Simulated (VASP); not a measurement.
# Cr (P-3m1) in VASP: notebook

The runs below take Cr through single point, with PBEsol.

Program: VASP 6.6.1. These are calculated values, not measurements. Logs are shortened: lines on timing, memory, paths and dates and some standing lists are left out, and cuts for length are marked.

## 1. The cell of the first run

It takes space group P-3m1 (No. 164, trigonal). Conventional cell: a = 2.468 Å, b = 2.468 Å, c = 15.226 Å, α = 90.00°, β = 90.00°, γ = 120.00°. Cr (site symmetry 3m) has 12 Cr at 2.47 to 2.61 Å within 3.3 Å. Cr (site symmetry 3m) has 12 Cr at 2.47 to 2.60 Å within 3.3 Å. Within 3.3 Å of Cr (site symmetry 3m) lie 12 Cr at 2.47 to 2.61 Å. Within 3.3 Å of Cr (site symmetry -3m) lie 12 Cr at 2.47 to 2.60 Å.

## 2. Single point, PBEsol

The input, INCAR:

```
SYSTEM = Cr
  ALGO = Normal
  EDIFF = 1E-6
  ENCUT = 520
  GGA = PS
  ISIF = 2
  ISMEAR = 0
  LASPH = .True.
  LCHARG = .False.
  LREAL = .False.
  LWAVE = .False.
  NBANDS = 51
  NELM = 100
  PREC = Accurate
  SIGMA = 0.1
```

The input, KPOINTS:

```
k-points
0
Gamma
  21 21 3
  0 0 0
```

The input, POSCAR:

```
Cr
1.0
    2.4676169273      0.0000000000      0.0000000000
   -1.2338084636      2.1370189458      0.0000000000
    0.0000000000      0.0000000000     15.2260434336
Cr
7
Direct
    0.0000000000      0.0000000000      0.0005167389
    0.3333333333      0.6666666667      0.1432749573
    0.6666666667      0.3333333333      0.2852964713
    0.0000000000      0.0000000000      0.4280546896
    0.6666666667      0.3333333333      0.5716759820
    0.0000000000      0.0000000000      0.7142857143
    0.3333333333      0.6666666667      0.8568954465
```

Potentials or basis: VASP PAW PBE potentials, release 64 (Cr_pv).

The run is started by

```sh
> cat potpaw_PBE.64/Cr_pv/POTCAR > POTCAR
> mpirun -np 1 vasp_std > vasp.out
```

OUTCAR:

```text
SYSTEM = Cr
   EDIFF = 1E-6
   ENCUT = 520
   GGA = PS
   ISIF = 2
   ISMEAR = 0
   LASPH = .True.
   LREAL = .False.
   NELM = 100
   PREC = Accurate

 ion  position               nearest neighbor table
   1  0.000  0.000  0.001-   2 2.60   2 2.60   2 2.60   7 2.61   7 2.61   7 2.61
   2  0.333  0.667  0.143-   3 2.59   3 2.59   3 2.59   1 2.60   1 2.60   1 2.60
   3  0.667  0.333  0.285-   2 2.59   2 2.59   2 2.59   4 2.60   4 2.60   4 2.60
   4  0.000  0.000  0.428-   3 2.60   3 2.60   3 2.60   5 2.61   5 2.61   5 2.61
   5  0.667  0.333  0.572-   6 2.60   6 2.60   6 2.60   4 2.61   4 2.61   4 2.61
   6  0.000  0.000  0.714-   7 2.60   7 2.60   7 2.60   5 2.60   5 2.60   5 2.60
   7  0.333  0.667  0.857-   6 2.60   6 2.60   6 2.60   1 2.61   1 2.61   1 2.61

  LATTYP: Found a hexagonal cell.
 ALAT       =     2.4676169273
 C/A-ratio  =     6.1703432430

  Lattice vectors:

 A1 = (   2.4676169273,   0.0000000000,   0.0000000000)
 A2 = (  -1.2338084636,   2.1370189458,   0.0000000000)
 A3 = (   0.0000000000,   0.0000000000,  15.2260434336)

Analysis of symmetry for initial positions (statically):
=====================================================================
 Subroutine PRICEL returns:
 Original cell was already a primitive cell.

 Routine SETGRP: Setting up the symmetry group for a
 hexagonal supercell.

 Subroutine GETGRP returns: Found 12 space group operations
 (whereof  6 operations were pure point group operations)
 out of a pool of 24 trial point group operations.

The static configuration has the point symmetry C_3v.
 The point group associated with its full space group is D_3d.

Analysis of symmetry for dynamics (positions and initial velocities):
=====================================================================
 Subroutine PRICEL returns:
 Original cell was already a primitive cell.

 Routine SETGRP: Setting up the symmetry group for a
 hexagonal supercell.

 Subroutine GETGRP returns: Found 12 space group operations
 (whereof  6 operations were pure point group operations)
 out of a pool of 24 trial point group operations.

The dynamic configuration has the point symmetry C_3v.
 The point group associated with its full space group is D_3d.

 Subroutine INISYM returns: Found 12 space group operations
 (whereof  6 operations are pure point group operations),
 and found     1 'primitive' translations

----------------------------------------------------------------------------------------

                                     Primitive cell

  volume of cell :      80.2922

  direct lattice vectors                    reciprocal lattice vectors
[... 106 lines left out ...]
   TEBEG  =    0.0;   TEEND  =   0.0 temperature during run
   PSTRESS=    0.0 pullay stress
   NELECT =      84.0000    total number of electrons
   NUPDOWN=      -1.0000    fix difference up-down
   EMIN   =  10.00;   EMAX   =-10.00  energy-range for DOS
   EFERMI =   0.00;   METHOD = LEGACY
   ISMEAR =     0;   SIGMA  =   0.10  broadening in eV -4-tet -1-fermi 0-gaus
   EFERMI_NEDOS =   21; number of points for ismear=-14 and -15
   IALGO  =     38    algorithm
   IMIX   =      4    mixing-type and parameters
     AMIX     =   0.40;   BMIX     =  1.00
     AMIX_MAG =   1.60;   BMIX_MAG =  1.00
  volume/ion in A,a.u.               =      11.47        77.41
  Fermi-wavevector in a.u.,A,eV,Ry     =   1.661920  3.140574 37.579008  2.761979
  Thomas-Fermi vector in A             =   2.748900
   LORBIT       =      0    0 simple, 1 ext, 2 COOP (PROOUT), +10 PAW based schemes
   GGA     = PS    functional components
   LHFCALC =     F    Hartree Fock is set to
   AEXX    =    0.0000 exact exchange contribution
   IVDW    =     0    specifies the selected vdW correction
   LEPSILON=     F    determine dielectric tensor
   LRPA    =     F    only Hartree local field effects (RPA)
 non-spin polarized calculation
 Gauss-broadening in eV      SIGMA  =   0.10
  energy-cutoff  :      520.00
  volume of cell :       80.29
 maximum number of plane-waves:      2196
   NGX =  9   NGY =  9   NGZ = 57

 number of electron      83.9999956 magnetization

 Free energy of the ion-electron system (eV)
  ---------------------------------------------------
  ext. energy  EPLUGINS =         0.00000000
  ---------------------------------------------------
  free energy    TOTEN  =       -68.86570075 eV

  energy without entropy =      -68.81110186  energy(sigma->0) =      -68.83840131

 E-fermi :  10.7340     XC(G=0): -13.8556

 val. band max:       10.7318272026   @ k =  -0.1905   0.4286   0.3333
 cond. band min:      10.7386613478   @ k =   0.0952   0.0476   0.0000
 fundamental gap:      0.0068341452
 Fermi energy:        10.7339632244

 k-point     1 :       0.0000    0.0000    0.0000
  band No.  band energies     occupation
      1     -32.3790      2.00000
      2     -32.3784      2.00000
      3     -32.1156      2.00000
      4     -32.1144      2.00000
      5     -31.7850      2.00000
      6     -31.7681      2.00000
[... 1285 lines left out ...]
     50      11.9294      0.00000
     51      12.0641      0.00000

 [... further k-points ...]

------------------------ aborting loop because EDIFF is reached ----------------------------------------

  FORCE on cell =-STRESS in cart. coord.  units (eV):
  Direction    XX          YY          ZZ          XY          YZ          ZX
  --------------------------------------------------------------------------------------
  -------------------------------------------------------------------------------------
  Total       -0.2619456     -0.2619456     -0.1964221     -0.0000000      0.0000000      0.0000000
  in kB       -5.2269512     -5.2269512     -3.9194736     -0.0000000      0.0000000      0.0000000
  external PRESSURE =      -4.7911254 kB  Pullay stress =       0.0000000 kB

 VOLUME and BASIS-vectors are now :
 -----------------------------------------------------------------------------
  energy-cutoff  :      520.00
  volume of cell :       80.29
      direct lattice vectors                 reciprocal lattice vectors
     2.467616927  0.000000000  0.000000000     0.405249287  0.233970785  0.000000000
    -1.233808464  2.137018946  0.000000000     0.000000000  0.467941570  0.000000000
     0.000000000  0.000000000 15.226043434     0.000000000  0.000000000  0.065676944

 POSITION                                       TOTAL-FORCE (eV/Angst)
 -----------------------------------------------------------------------------------
      0.00000      0.00000      0.00787         0.000000      0.000000     -0.000473
     -0.00000      1.42468      2.18151         0.000000      0.000000      0.000760
      1.23381      0.71234      4.34394        -0.000000     -0.000000     -0.000760
      0.00000      0.00000      6.51758        -0.000000     -0.000000      0.000473
      1.23381      0.71234      8.70436         0.000000     -0.000000     -0.000173
      0.00000      0.00000     10.87575         0.000000      0.000000     -0.000000
     -0.00000      1.42468     13.04713        -0.000000     -0.000000      0.000173
 -----------------------------------------------------------------------------------
    total drift:                               -0.000000     -0.000000      0.000057

  FREE ENERGIE OF THE ION-ELECTRON SYSTEM (eV)
  ---------------------------------------------------
  free  energy   TOTEN  =       -68.8657007466 eV

  energy  without entropy=      -68.8111018647  energy(sigma->0) =      -68.83840131
```

OSZICAR:

```text
N       E                     dE             d eps       ncg     rms          rms(c)
DAV:   1     0.117933716964E+04    0.11793E+04   -0.46375E+04 13622   0.208E+03
DAV:   2     0.528094733104E+01   -0.11741E+04   -0.11485E+04 13566   0.641E+02
DAV:   3    -0.778597704473E+02   -0.83141E+02   -0.79186E+02 17853   0.179E+02
DAV:   4    -0.808610771497E+02   -0.30013E+01   -0.29572E+01 17260   0.324E+01
DAV:   5    -0.809414348025E+02   -0.80358E-01   -0.78468E-01 18158   0.512E+00    0.359E+01
DAV:   6    -0.690483035592E+02    0.11893E+02   -0.72464E+01 14655   0.600E+01    0.447E+00
DAV:   7    -0.691793089577E+02   -0.13101E+00   -0.22841E+00 17948   0.130E+01    0.586E+00
DAV:   8    -0.691039072019E+02    0.75402E-01   -0.35069E+00 19169   0.117E+01    0.478E+00
DAV:   9    -0.693138857032E+02   -0.20998E+00   -0.39649E+00 20076   0.130E+01    0.696E+00
DAV:  10    -0.688900316161E+02    0.42385E+00   -0.19737E+00 19036   0.926E+00    0.177E+00
DAV:  11    -0.688766976720E+02    0.13334E-01   -0.29769E-01 18880   0.406E+00    0.108E+00
DAV:  12    -0.688661486765E+02    0.10549E-01   -0.50470E-02 18149   0.195E+00    0.211E-01
DAV:  13    -0.688657798042E+02    0.36887E-03   -0.59182E-03 16793   0.541E-01    0.132E-01
DAV:  14    -0.688657097358E+02    0.70068E-04   -0.55686E-04 17531   0.200E-01    0.424E-02
DAV:  15    -0.688657066691E+02    0.30667E-05   -0.40926E-05 18238   0.510E-02    0.178E-02
DAV:  16    -0.688657004896E+02    0.61795E-05   -0.12688E-05 15332   0.270E-02    0.420E-03
DAV:  17    -0.688657007466E+02   -0.25706E-06   -0.11292E-06  8255   0.112E-02
   1 F= -.68865701E+02 E0= -.68838401E+02  d E =-.545989E-01
```

stdout:

```text
POSCAR found type information on POSCAR Cr
 POSCAR found :  1 types and       7 ions
 scaLAPACK will be used
 -----------------------------------------------------------------------------
|                                                                             |
|                                                                             |
|     You enforced a specific xc type in the INCAR file but a different       |
|     I HOPE YOU KNOW WHAT YOU ARE DOING!                                     |
|                                                                             |
 -----------------------------------------------------------------------------

 LDA part: xc-table for (Slater+PW92), standard interpolation
 POSCAR, INCAR and KPOINTS ok, starting setup
 FFT: planning ... GRIDC
 FFT: planning ... GRID_SOFT
 FFT: planning ... GRID
 WAVECAR not read
 entering main loop
```

Wall time 7.8 min (1 thread of Intel Xeon Platinum 8488C (Sapphire Rapids), shared host); peak memory 0.45 GiB.

Results:

| Quantity | Value |
| --- | --- |
| Free energy | -68.8657 eV |
| Pressure | -0.5 GPa |
| Band gap on the k mesh | zero (band 42 reaches 11.42 eV, above the bottom of band 43 at 10.40 eV) |

Stress tensor (GPa, compression positive):
```
-0.52  0.00  0.00
 0.00 -0.52  0.00
 0.00  0.00 -0.39
```

Levels at points of the mesh, in eV from the Fermi level:
```csv
k point,band 39,band 40,band 41,band 42,band 43,band 44,band 45,band 46
"(0.00, 0.00, 0.00)",-0.42,-0.36,-0.36,-0.31,-0.31,-0.23,-0.23,-0.12
```

Caveat: the PAW data sets were made with another functional, which shifts forces and pressure a little; the run has no spin polarisation.

## 3. Single point, PBEsol

The input, INCAR:

```
SYSTEM = Cr
PREC = Accurate ; ENCUT = 520
EDIFF = 1E-7 ; ISMEAR = 0
SIGMA = 0.1 ; LREAL = .False.
LASPH = .True. ; NELM = 80
ALGO = Fast ; ISIF = 2
LWAVE = .False. ; LCHARG = .False.
GGA = PS ; NBANDS = 51
```

The input, KPOINTS:

```
Automatic mesh
0
Gamma
  21 21 3
  0 0 0
```

The input, POSCAR:

```
Cr
1.0
    2.4676169210      0.0000000000      0.0000000000
   -1.2338084605      2.1370189404      0.0000000000
    0.0000000000      0.0000000000     15.2260435935
Cr
7
Direct
    0.0000000000      0.0000000000     -0.0004178071
    0.3333333333      0.6666666667      0.1423404089
    0.0000000000      0.0000000000      0.2859616956
    0.3333333333      0.6666666667      0.4285714286
    0.6666666667      0.3333333333      0.5711811615
    0.3333333333      0.6666666667      0.7148024482
    0.6666666667      0.3333333333      0.8575606642
```

Potentials or basis: VASP PAW PBE potentials, release 64 (Cr_pv).

The run is started by

```sh
> cat potpaw_PBE.64/Cr_pv/POTCAR > POTCAR
> mpirun -np 1 vasp_std > vasp.out
```

It took 20 min on 1 thread of Oxide Virtual Turin-like, shared host; peak memory 0.42 GiB.

Results (log left out):

```yaml
Free_energy: -68.8657 eV
Pressure: -0.5 GPa
Band_gap_on_the_k_mesh: zero (band 42 reaches 11.42 eV, above the bottom of band 43 at 10.40 eV)
```

Stress tensor (GPa, compression positive):
```
-0.54  0.00  0.00
 0.00 -0.54  0.00
 0.00  0.00 -0.41
```

Levels at points of the mesh, in eV from the Fermi level:
```
           k point  band 39  band 40  band 41  band 42  band 43  band 44  band 45  band 46
(0.00, 0.00, 0.00)    -0.42    -0.36    -0.36    -0.31    -0.31    -0.23    -0.23    -0.12
```

Caveat: the PAW data sets were made with another functional, which shifts forces and pressure a little; the run has no spin polarisation. Spin polarisation is off, so any magnetic state and its effect on volume and gap are missing.
